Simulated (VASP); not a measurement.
# BN (P6_3mc) in VASP: single point with PBE

Aim: the single point of BN with PBE.

Program: VASP 6.6.1. These are calculated values, not measurements. Logs are shortened: lines on timing, memory, paths and dates and some standing lists are left out, and cuts for length are marked.

### Step 1. The cell of the first run

Symmetry: P6_3mc, No. 186, hexagonal system. The conventional cell has a = 2.555 Å, b = 2.555 Å, c = 4.225 Å, α = 90.00°, β = 90.00°, γ = 120.00°. Within 2.1 Å of B (site symmetry 3m) lie 4 N at 1.57 to 1.58 Å. N (site symmetry 3m) has 4 B at 1.57 to 1.58 Å within 2.1 Å.

### Step 2. Single point, PBE

Input file INCAR:

```
SYSTEM = BN
  PREC = Accurate
  ENCUT = 600
  EDIFF = 1E-6
  ISMEAR = 0
  SIGMA = 0.02
  LREAL = .FALSE.
  LASPH = .TRUE.
  NELM = 120
  ALGO = Normal
  ISIF = 2
  LWAVE = .FALSE.
  LCHARG = .TRUE.
  GGA = PE
  LELF = .TRUE.
  LVHAR = .TRUE.
  NBANDS = 16
  GGA_COMPAT = .FALSE.
```

Input file KPOINTS:

```
regular mesh
0
G
  12 12 6
  0 0 0
```

Input file POSCAR:

```
BN
1.0
    2.5545077801      0.0000000000      0.0000000000
   -1.2772538900      2.2122686317      0.0000000000
    0.0000000000      0.0000000000      4.2245421709
B N
2 2
Direct
    0.6666666667      0.3333333333      0.0001894546
    0.3333333333      0.6666666667      0.5001894546
    0.6666666667      0.3333333333      0.3748105454
    0.3333333333      0.6666666667      0.8748105454
```

Potentials or basis: VASP PAW PBE potentials, release 64 (B, N).

The run is started by

```console
> cat potpaw_PBE.64/B/POTCAR potpaw_PBE.64/N/POTCAR > POTCAR
> mpirun -np 1 vasp_std > vasp.out
```

OUTCAR:

```text
SYSTEM = BN
   PREC = Accurate
   ENCUT = 600
   EDIFF = 1E-6
   ISMEAR = 0
   LREAL = .FALSE.
   LASPH = .TRUE.
   NELM = 120
   ISIF = 2
   GGA = PE

 ion  position               nearest neighbor table
   1  0.667  0.333  0.000-   4 1.57   4 1.57   4 1.57   3 1.58
   2  0.333  0.667  0.500-   3 1.57   3 1.57   3 1.57   4 1.58
   3  0.667  0.333  0.375-   2 1.57   2 1.57   2 1.57   1 1.58
   4  0.333  0.667  0.875-   1 1.57   1 1.57   1 1.57   2 1.58

  LATTYP: Found a hexagonal cell.
 ALAT       =     2.5545077801
 C/A-ratio  =     1.6537597590

  Lattice vectors:

 A1 = (   2.5545077801,   0.0000000000,   0.0000000000)
 A2 = (  -1.2772538900,   2.2122686317,   0.0000000000)
 A3 = (   0.0000000000,   0.0000000000,   4.2245421709)

Analysis of symmetry for initial positions (statically):
=====================================================================
 Subroutine PRICEL returns:
 Original cell was already a primitive cell.

 Routine SETGRP: Setting up the symmetry group for a
 hexagonal supercell.

 Subroutine GETGRP returns: Found 12 space group operations
 (whereof  6 operations were pure point group operations)
 out of a pool of 24 trial point group operations.

The static configuration has the point symmetry C_3v.
 The point group associated with its full space group is C_6v.

Analysis of symmetry for dynamics (positions and initial velocities):
=====================================================================
 Subroutine PRICEL returns:
 Original cell was already a primitive cell.

 Routine SETGRP: Setting up the symmetry group for a
 hexagonal supercell.

 Subroutine GETGRP returns: Found 12 space group operations
 (whereof  6 operations were pure point group operations)
 out of a pool of 24 trial point group operations.

The dynamic configuration has the point symmetry C_3v.
 The point group associated with its full space group is C_6v.

 Subroutine INISYM returns: Found 12 space group operations
 (whereof  6 operations are pure point group operations),
 and found     1 'primitive' translations

----------------------------------------------------------------------------------------

                                     Primitive cell

  volume of cell :      23.8740

  direct lattice vectors                    reciprocal lattice vectors
     2.554507780  0.000000000  0.000000000     0.391464848  0.226012335  0.000000000
    -1.277253890  2.212268632  0.000000000     0.000000000  0.452024671  0.000000000
     0.000000000  0.000000000  4.224542171     0.000000000  0.000000000  0.236712041

  length of vectors
     2.554507780  2.554507780  4.224542171     0.452024671  0.452024671  0.236712041

  position of ions in fractional coordinates (direct lattice)
     0.666666667  0.333333333  0.000189455
     0.333333333  0.666666667  0.500189455
     0.666666667  0.333333333  0.374810545
     0.333333333  0.666666667  0.874810545

  ion indices of the primitive-cell ions
   primitive index   ion index
                 1           1
                 2           2
                 3           3
                 4           4

----------------------------------------------------------------------------------------

 KPOINTS: regular mesh

Automatic generation of k-mesh.
 Grid dimensions read from file:
 generate k-points for:   12   12    6

 Generating k-lattice:

  Cartesian coordinates                     Fractional coordinates (reciprocal lattice)
     0.032622071  0.018834361  0.000000000     0.083333333 -0.000000000  0.000000000
     0.000000000  0.037668723  0.000000000     0.000000000  0.083333333  0.000000000
     0.000000000  0.000000000  0.039452007     0.000000000  0.000000000  0.166666667

  Length of vectors
     0.037668723  0.037668723  0.039452007

  Shift w.r.t. Gamma in fractional coordinates (k-lattice)
     0.000000000  0.000000000  0.000000000

 Subroutine IBZKPT returns following result:
 ===========================================

 Found     76 irreducible k-points:

 Following reciprocal coordinates:
            Coordinates               Weight
  0.000000  0.000000  0.000000      1.000000
  0.083333 -0.000000  0.000000      6.000000
  0.166667 -0.000000  0.000000      6.000000
  0.250000 -0.000000  0.000000      6.000000
  0.333333  0.000000  0.000000      6.000000
  0.416667 -0.000000  0.000000      6.000000
[... 16 lines left out ...]
  0.250000 -0.000000  0.166667     12.000000
  0.333333  0.000000  0.166667     12.000000
 [... further k-points ...]
   k-points           NKPTS =     76   k-points in BZ     NKDIM =     76   number of bands    NBANDS=     16
   number of dos      NEDOS =    301   number of ions     NIONS =      4
   total plane-waves  NPLWV =  14400
   dimension x,y,z NGX =    20 NGY =   20 NGZ =   36
   dimension x,y,z NGXF=    40 NGYF=   40 NGZF=   72
   ions per type =               2   2
   NGX,Y,Z   is equivalent  to a cutoff of  13.02, 13.02, 14.17 a.u.
   NGXF,Y,Z  is equivalent  to a cutoff of  26.03, 26.03, 28.33 a.u.
 SYSTEM =  BN
   PREC   = accura    normal or accurate (medium, high low for compatibility)
   ISTART =      0    job   : 0-new  1-cont  2-samecut
   ICHARG =      2    charge: 1-file 2-atom 10-const
   ISPIN  =      1    spin polarized calculation?
   LNONCOLLINEAR =      F non collinear calculations
   LSORBIT =      F    spin-orbit coupling
   LASPH  =      T    aspherical Exc in radial PAW
   ENCUT  =  600.0 eV  44.10 Ry    6.64 a.u.   5.10  5.10  8.44*2*pi/ulx,y,z
   NELM   =    120;   NELMIN=  2; NELMDL= -5     # of ELM steps
   EDIFF  = 0.1E-05   stopping-criterion for ELM
   LREAL  =      F    real-space projection
   EDIFFG = 0.1E-04   stopping-criterion for IOM
   NSW    =      0    number of steps for IOM
   IBRION =     -1    ionic relax: 0-MD 1-quasi-New 2-CG
   NFREE  =      0    steps in history (QN), initial steepest desc. (CG)
   ISIF   =      2    stress and relaxation
   ISYM   =      2    0-nonsym 1-usesym 2-fastsym
   POTIM  = 0.5000    time-step for ionic-motion
   TEBEG  =    0.0;   TEEND  =   0.0 temperature during run
   PSTRESS=    0.0 pullay stress
   NELECT =      16.0000    total number of electrons
   NUPDOWN=      -1.0000    fix difference up-down
   EMIN   =  10.00;   EMAX   =-10.00  energy-range for DOS
   EFERMI =   0.00;   METHOD = LEGACY
   ISMEAR =     0;   SIGMA  =   0.02  broadening in eV -4-tet -1-fermi 0-gaus
   EFERMI_NEDOS =   21; number of points for ismear=-14 and -15
   IALGO  =     38    algorithm
   IMIX   =      4    mixing-type and parameters
     AMIX     =   0.40;   BMIX     =  1.00
     AMIX_MAG =   1.60;   BMIX_MAG =  1.00
  volume/ion in A,a.u.               =       5.97        40.28
  Fermi-wavevector in a.u.,A,eV,Ry     =   1.432649  2.707315 27.925743  2.052484
  Thomas-Fermi vector in A             =   2.552254
   LORBIT       =      0    0 simple, 1 ext, 2 COOP (PROOUT), +10 PAW based schemes
   GGA     = PE    functional components
   LHFCALC =     F    Hartree Fock is set to
   AEXX    =    0.0000 exact exchange contribution
   IVDW    =     0    specifies the selected vdW correction
   LEPSILON=     F    determine dielectric tensor
   LRPA    =     F    only Hartree local field effects (RPA)
 non-spin polarized calculation
 Gauss-broadening in eV      SIGMA  =   0.02
  energy-cutoff  :      600.00
  volume of cell :       23.87
 maximum number of plane-waves:       807
   NGX = 11   NGY = 11   NGZ = 17

 number of electron      16.0000003 magnetization

 Free energy of the ion-electron system (eV)
  ---------------------------------------------------
  ext. energy  EPLUGINS =         0.00000000
  ---------------------------------------------------
  free energy    TOTEN  =       -34.83991291 eV

  energy without entropy =      -34.83991291  energy(sigma->0) =      -34.83991291

 E-fermi :   7.5255     XC(G=0): -12.7616

 val. band max:        7.4287324471   @ k =   0.0000   0.0000   0.0000
 cond. band min:      12.6392889019   @ k =   0.3333   0.3333   0.0000
 fundamental gap:      5.2105564548
 Fermi energy:         7.5255160752

 k-point     1 :       0.0000    0.0000    0.0000
  band No.  band energies     occupation
      1     -12.8574      2.00000
      2      -8.7505      2.00000
      3      -3.3908      2.00000
      4       5.3258      2.00000
      5       5.3258      2.00000
      6       7.1672      2.00000
[... 8 lines left out ...]
     15      19.2532      0.00000
     16      23.5178      0.00000

 k-point     2 :       0.0833   -0.0000    0.0000
  band No.  band energies     occupation
      1     -12.7075      2.00000
      2      -8.6358      2.00000
      3      -3.2421      2.00000
      4       4.6377      2.00000
      5       5.0463      2.00000
      6       6.8559      2.00000
[... 8 lines left out ...]
     15      19.6887      0.00000
     16      23.2944      0.00000

 k-point     3 :       0.1667   -0.0000    0.0000
  band No.  band energies     occupation
      1     -12.2627      2.00000
      2      -8.3077      2.00000
      3      -2.8017      2.00000
      4       2.9853      2.00000
      5       4.3900      2.00000
      6       5.4491      2.00000
[... 8 lines left out ...]
     15      20.8218      0.00000
     16      22.6539      0.00000

 k-point     4 :       0.2500   -0.0000    0.0000
  band No.  band energies     occupation
      1     -11.5404      2.00000
      2      -7.8288      2.00000
      3      -2.0907      2.00000
      4       1.0299      2.00000
      5       3.6547      2.00000
      6       3.6925      2.00000
[... 8 lines left out ...]
     15      22.2872      0.00000
     16      22.7221      0.00000
[... 324 lines left out ...]
 k-point    22 :       0.1667   -0.0000    0.1667
  band No.  band energies     occupation
      1     -12.1010      2.00000
      2      -8.8271      2.00000
      3      -2.0204      2.00000
      4       3.1291      2.00000
      5       4.5202      2.00000
      6       5.0113      2.00000
[... 8 lines left out ...]
     15      20.5107      0.00000
     16      22.6192      0.00000

 k-point    23 :       0.2500   -0.0000    0.1667
  band No.  band energies     occupation
      1     -11.3837      2.00000
      2      -8.2898      2.00000
      3      -1.4554      2.00000
      4       1.2482      2.00000
      5       3.2617      2.00000
      6       3.7923      2.00000
[... 8 lines left out ...]
     15      21.9556      0.00000
     16      22.7921      0.00000

 k-point    24 :       0.3333    0.0000    0.1667
  band No.  band energies     occupation
      1     -10.4360      2.00000
      2      -7.7143      2.00000
      3      -1.3132      2.00000
      4       0.1260      2.00000
      5       1.4968      2.00000
      6       3.1778      2.00000
[... 8 lines left out ...]
     15      23.3254      0.00000
     16      23.5750      0.00000

 [... further k-points ...]

------------------------ aborting loop because EDIFF is reached ----------------------------------------

  FORCE on cell =-STRESS in cart. coord.  units (eV):
  Direction    XX          YY          ZZ          XY          YZ          ZX
  --------------------------------------------------------------------------------------
  -------------------------------------------------------------------------------------
  Total       -0.0028855     -0.0028855     -0.0088873     -0.0000000      0.0000000      0.0000000
  in kB       -0.1936455     -0.1936455     -0.5964272     -0.0000000      0.0000000      0.0000000
  external PRESSURE =      -0.3279060 kB  Pullay stress =       0.0000000 kB

 VOLUME and BASIS-vectors are now :
 -----------------------------------------------------------------------------
  energy-cutoff  :      600.00
  volume of cell :       23.87
      direct lattice vectors                 reciprocal lattice vectors
     2.554507780  0.000000000  0.000000000     0.391464848  0.226012335  0.000000000
    -1.277253890  2.212268632  0.000000000     0.000000000  0.452024671  0.000000000
     0.000000000  0.000000000  4.224542171     0.000000000  0.000000000  0.236712041

 POSITION                                       TOTAL-FORCE (eV/Angst)
 -----------------------------------------------------------------------------------
      1.27725      0.73742      0.00080        -0.000000      0.000000      0.001984
     -0.00000      1.47485      2.11307         0.000000     -0.000000      0.001984
      1.27725      0.73742      1.58340         0.000000      0.000000     -0.001984
     -0.00000      1.47485      3.69567        -0.000000     -0.000000     -0.001984
 -----------------------------------------------------------------------------------
    total drift:                               -0.000000     -0.000000     -0.000222

  FREE ENERGIE OF THE ION-ELECTRON SYSTEM (eV)
  ---------------------------------------------------
  free  energy   TOTEN  =       -34.8399129114 eV

  energy  without entropy=      -34.8399129114  energy(sigma->0) =      -34.83991291
```

Run time: 46 s. Hardware: 1 thread of Intel Xeon (Emerald Rapids), shared host; peak memory 0.15 GiB.

Results:

```
Free energy            : -34.8399 eV
Pressure               : 0.0 GPa
Band gap on the k mesh : 5.21 eV (least direct gap 8.24 eV)
```
